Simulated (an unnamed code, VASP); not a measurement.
B6Pd: VASP beside the unnamed code

```
B Pd
1.0
     3.85901    0.00000    0.00000
     0.00000    3.85901    0.00000
     0.00000    0.00000    3.85901
B Pd
6 1
Direct
  0.28974 0.00000 0.50000
  0.71026 0.00000 0.50000
  0.50000 0.28974 0.00000
  0.50000 0.71026 0.00000
  0.00000 0.50000 0.28974
  0.00000 0.50000 0.71026
  0.50000 0.50000 0.50000
```

Alike in both runs: task single point; functional PBE; k mesh 4 × 4 × 4; occupations gaussian, width 0.1 eV; no spin polarisation.

```csv
,VASP,unnamed code
version,VASP 6.6.1,unnamed code
potentials or method,"VASP PAW PBE potentials, release 64 (B, Pd)","scalar-relativistic, plane waves, PAW"
plane-wave cutoff (eV),520,420
valence electrons in the cell,28,36
```

VASP gave:

```
gap on the k mesh at the Fermi level (eV) : none
rms of the force components (eV/Å)        : 2.578
```

Problem. Which values does the unnamed code return?

Solution. gap on the k mesh at the Fermi level (eV): none; rms of the force components (eV/Å): 2.557.

Atom by atom the forces differ by 0.021 eV/Å (rms over components). A gap of «none» marks a metal or a gap that the smearing closes. With one functional, cell and mesh, what is left measures potentials, basis and numerics. VASP's potentials hold 28 valence electrons a cell and the unnamed code's 36, so a difference there can come from the potentials and not from the codes.

The k mesh is coarse, so the values compare programs but aren't converged.

Cost of the runs:

|  | VASP | unnamed code |
| --- | --- | --- |
| wall time | not given | 3.4 s |
| run on | 1 core | 1 thread |
| processor | Intel Xeon Platinum 8488C (Sapphire Rapids) | Intel Xeon at 2.5 GHz (Skylake/Cascade Lake) |
| launch command | `mpirun -np 1 vasp_std > vasp.out` | `dft run input.yaml --threads 1 --pin off --max-ram 2560MiB --backend cpu --events-out ev --progress --plain --runs-dir out` |

Each time is that of a single run on a shared host, so it is rough. A run may also have computed things that aren't shown. The unnamed code was a development build. These times show the scale of the cost.
